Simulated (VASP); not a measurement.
# CuSi16Ni16 (a cell with a defect) in VASP: a series of runs, part 2 of 2

VASP 6.6.1. The steps go on from the part before.

**3. Single point, PBE**

Contents of INCAR:

```
SYSTEM = CuSi16Ni16
ALGO = Normal
EDIFF = 1E-6
ENCUT = 520
GGA = PE
ISIF = 2
ISMEAR = 1
LASPH = .True.
LCHARG = .False.
LREAL = Auto
LWAVE = .False.
NBANDS = 140
NELM = 60
PREC = Accurate
SIGMA = 0.1
```

Contents of KPOINTS:

```
k-points
0
Gamma
  3 2 3
  0 0 0
```

Contents of POSCAR:

```
CuSi16Ni16
1.0
   -5.1384089300      3.3970617500      5.5985038700
    5.1384089300     -3.3970617500      5.5985038700
    5.1384089300      3.3970617500     -5.5985038700
Si Ni Cu
16 16 1
Direct
    0.1675883661      0.2063561861      0.7898442294
    0.1522361920      0.7097572704      0.2503965606
    0.6666420695      0.2065685438      0.2886509826
    0.7093449555      0.7100144854      0.8071495843
    0.3334707959      0.2971694358      0.2141151835
    0.3182629454      0.8097544927      0.7424050661
    0.8302493909      0.2922898583      0.7128937859
    0.8344741423      0.7959754955      0.2116885819
    0.3356190146      0.1160040682      0.5426856869
    0.3349859520      0.6201430191      0.0344911729
    0.8235387199      0.1158939949      0.0306879150
    0.8363594885      0.6199906721      0.5356954649
    0.1481735063      0.3511889990      0.4530252062
    0.1716703983      0.8861158591      0.9645249221
    0.6667251204      0.3812695942      0.9644079387
    0.6679109979      0.8866496875      0.4694549803
    0.4680798141      0.1010924251      0.8831848442
    0.4791834300      0.5999501494      0.3713639906
    0.9624877237      0.0934104202      0.3808703196
    0.9728227418      0.5930124424      0.8703515449
    0.0242874653      0.3970967119      0.1125917984
    0.0228967865      0.9063566234      0.6151057347
    0.5348034923      0.3970819808      0.6230632657
    0.5419277662      0.9066422613      0.1344254452
    0.0293143390      0.4077202412      0.6291452171
    0.0398787386      0.9264137625      0.1370261633
    0.5311071650      0.4095293645      0.1288577903
    0.5309384425      0.9112416241      0.6299530725
    0.4665030970      0.0905243940      0.3700946177
    0.4759792842      0.5886390789      0.8816201333
    0.9704880076      0.0905694154      0.8744632087
    0.9567993647      0.5886937888      0.3623958162
    0.3309854735      0.6085581716      0.5276008186
```

Potentials or basis: VASP PAW PBE potentials, release 64 (Si, Ni, Cu).

Run with:

```
$ cat potpaw_PBE.64/Si/POTCAR potpaw_PBE.64/Ni/POTCAR potpaw_PBE.64/Cu/POTCAR > POTCAR
$ mpirun -np 1 vasp_std > vasp.out
```

OUTCAR:

```text
SYSTEM = CuSi16Ni16
   EDIFF = 1E-6
   ENCUT = 520
   GGA = PE
   ISIF = 2
   ISMEAR = 1
   LASPH = .True.
   LREAL = Auto
   NELM = 60
   PREC = Accurate

 ion  position               nearest neighbor table
   1  0.168  0.206  0.790-  22 2.27  25 2.30  27 2.31  31 2.38  17 2.40  19 2.41   5 2.64   7 2.65

   2  0.152  0.710  0.250-  33 2.20  26 2.23  20 2.27  21 2.38  28 2.43  18 2.55  32 2.59   8 2.64
                             4 3.01  10 3.05   9 3.14
   3  0.667  0.207  0.289-  24 2.27  25 2.31  27 2.31  29 2.38  17 2.40  19 2.41   5 2.64   7 2.65
                            12 3.15
   4  0.709  0.710  0.807-  33 2.20  26 2.23  20 2.27  23 2.38  28 2.43  18 2.55  30 2.59   8 2.64
                             2 3.01  12 3.05  11 3.13
   5  0.333  0.297  0.214-  18 2.30  29 2.32  31 2.32  27 2.38  23 2.42  21 2.42   3 2.64   1 2.64
                            14 3.14
   6  0.318  0.810  0.742-  33 2.21  17 2.22  22 2.26  24 2.26  30 2.43  32 2.43  28 2.65  14 2.81
                            10 3.14  12 3.14
   7  0.830  0.292  0.713-  20 2.28  31 2.31  29 2.31  21 2.37  23 2.37  25 2.39   1 2.65   3 2.65
                            16 3.09
[... 316 lines left out ...]
  band No.  band energies     occupation
      1      -2.4499      2.00000
      2      -0.6213      2.00000
      3      -0.4711      2.00000
      4       0.5151      2.00000
      5       0.7944      2.00000
      6       1.0040      2.00000
[... 1309 lines left out ...]
    128      12.8585      0.00000
    129      12.9869      0.00000
 [bands above 129 left out]

------------------------ aborting loop because EDIFF is reached ----------------------------------------

  FORCE on cell =-STRESS in cart. coord.  units (eV):
  Direction    XX          YY          ZZ          XY          YZ          ZX
  --------------------------------------------------------------------------------------
  -------------------------------------------------------------------------------------
  Total       18.1797293     16.7565994     14.4293316     -0.5652271     -0.3025408     -0.8511952
  in kB       74.5133200     68.6803325     59.1415521     -2.3166983     -1.2400249     -3.4887966
  external PRESSURE =      67.4450682 kB  Pullay stress =       0.0000000 kB

 VOLUME and BASIS-vectors are now :
 -----------------------------------------------------------------------------
  energy-cutoff  :      520.00
  volume of cell :      390.90
      direct lattice vectors                 reciprocal lattice vectors
    -5.138408930  3.397061750  5.598503870     0.000000000  0.147186020  0.089309575
     5.138408930 -3.397061750  5.598503870     0.097306385  0.000000000  0.089309575
     5.138408930  3.397061750 -5.598503870     0.097306385  0.147186020  0.000000000

 POSITION                                       TOTAL-FORCE (eV/Angst)
 -----------------------------------------------------------------------------------
      4.25775      2.55145     -2.32842         0.004040     -0.002759      0.001975
      4.15141     -1.04332      3.42403        -0.002819     -0.001004      0.001763
     -0.88084      2.54346      3.27266         0.002560      0.002648      0.002102
      4.15090      2.73966      3.42746        -0.004395     -0.001470      0.001237
      0.91368      0.85068      2.33192        -0.001914     -0.001097      0.000199
      6.34027      0.85237      2.15885         0.004328      0.000738     -0.005681
[... 25 lines left out ...]
     -0.02934      2.48156      6.62358        -0.019327      0.002902      0.011398
      4.13731      0.84936      2.30626        -0.015929      0.001381     -0.003340
 -----------------------------------------------------------------------------------
    total drift:                                0.001482     -0.001370     -0.009040

  FREE ENERGIE OF THE ION-ELECTRON SYSTEM (eV)
  ---------------------------------------------------
  free  energy   TOTEN  =      -191.9369296631 eV

  energy  without entropy=     -191.9298598844  energy(sigma->0) =     -191.93457307
```

OSZICAR:

```text
N       E                     dE             d eps       ncg     rms          rms(c)
DAV:   1     0.197085694508E+04    0.19709E+04   -0.97116E+04  2800   0.202E+03
DAV:   2     0.708315079969E+02   -0.19000E+04   -0.18373E+04  2800   0.472E+02
DAV:   3    -0.197297779357E+03   -0.26813E+03   -0.24568E+03  2804   0.194E+02
[... 15 lines left out ...]
DAV:  19    -0.191936934278E+03    0.11172E-03   -0.68890E-04  4040   0.311E-01    0.366E-02
DAV:  20    -0.191936943590E+03   -0.93117E-05   -0.20936E-04  4480   0.220E-01    0.416E-02
DAV:  21    -0.191936936563E+03    0.70268E-05   -0.87579E-05  3656   0.126E-01    0.264E-02
DAV:  22    -0.191936929885E+03    0.66786E-05   -0.24806E-05  4192   0.876E-02    0.125E-02
DAV:  23    -0.191936929663E+03    0.22146E-06   -0.96279E-06  3224   0.336E-02
   1 F= -.19193693E+03 E0= -.19193457E+03  d E =-.706978E-02
```

stdout:

```text
POSCAR found type information on POSCAR SiNiCu
 POSCAR found :  3 types and      33 ions
 scaLAPACK will be used
 LDA part: xc-table for (Slater+PW92), standard interpolation
 -----------------------------------------------------------------------------
|                                                                             |
|           W    W    AA    RRRRR   N    N  II  N    N   GGGG   !!!           |
|           W    W   A  A   R    R  NN   N  II  NN   N  G    G  !!!           |
|           W    W  A    A  R    R  N N  N  II  N N  N  G       !!!           |
|           W WW W  AAAAAA  RRRRR   N  N N  II  N  N N  G  GGG   !            |
|           WW  WW  A    A  R   R   N   NN  II  N   NN  G    G                |
|           W    W  A    A  R    R  N    N  II  N    N   GGGG   !!!           |
|                                                                             |
|     Your reciprocal lattice and k-lattice belong to different lattice       |
|     classes:                                                                |
|                                                                             |
|        The reciprocal lattice is face-centered orthorhombic,                |
|        whereas your k-lattice is triclinic.                                 |
|                                                                             |
|     Results are often still useful ...                                      |
|                                                                             |
 -----------------------------------------------------------------------------

 POSCAR, INCAR and KPOINTS ok, starting setup
 FFT: planning ... GRIDC
 FFT: planning ... GRID_SOFT
 FFT: planning ... GRID
 WAVECAR not read
 entering main loop
```

It took 40 min on 1 thread of Intel Xeon Platinum 8259CL at 2.50GHz (Skylake/Cascade Lake), shared host; peak memory 0.78 GiB.

Results:

- Free energy: -191.9369 eV
- Pressure: 6.7 GPa
- Largest force: 0.024 eV/Å
- Band gap on the k mesh: zero (an odd number of electrons rules out a gap without spin polarisation)

Forces on the atoms (eV/Å):
```
Si   0.004 -0.003  0.002
Si  -0.003 -0.001  0.002
Si   0.003  0.003  0.002
Si  -0.004 -0.001  0.001
Si  -0.002 -0.001  0.000
Si   0.004  0.001 -0.006
Si   0.000  0.003  0.003
Si   0.010  0.002 -0.001
Si   0.007  0.001  0.000
Si   0.006 -0.005 -0.006
Si   0.007  0.008  0.000
Si   0.007  0.001 -0.007
Si  -0.016 -0.003 -0.008
Si  -0.005  0.001  0.002
Si  -0.004 -0.004  0.000
Si  -0.005  0.001  0.008
Ni   0.016 -0.005 -0.002
Ni   0.015  0.000  0.001
Ni  -0.001 -0.003 -0.019
Ni  -0.007 -0.001  0.007
Ni  -0.004  0.005  0.003
Ni  -0.008 -0.009  0.003
Ni  -0.003  0.001  0.000
Ni  -0.009  0.013  0.002
Ni   0.024 -0.001  0.003
Ni   0.020  0.001  0.014
Ni   0.015  0.001  0.002
Ni   0.013  0.000 -0.020
Ni  -0.012 -0.001 -0.003
Ni  -0.020 -0.005  0.012
Ni  -0.012  0.000 -0.004
Ni  -0.019  0.003  0.011
Cu  -0.016  0.001 -0.003
```

Stress tensor (GPa, compression positive):
```
 7.45 -0.23 -0.35
-0.23  6.87 -0.12
-0.35 -0.12  5.91
```

Caveat: the k points lie up to 0.41 Å⁻¹ apart, too coarse for converged energies and pressures of a metal. Spin polarisation is off, so any magnetic state and its effect on volume and gap are missing.
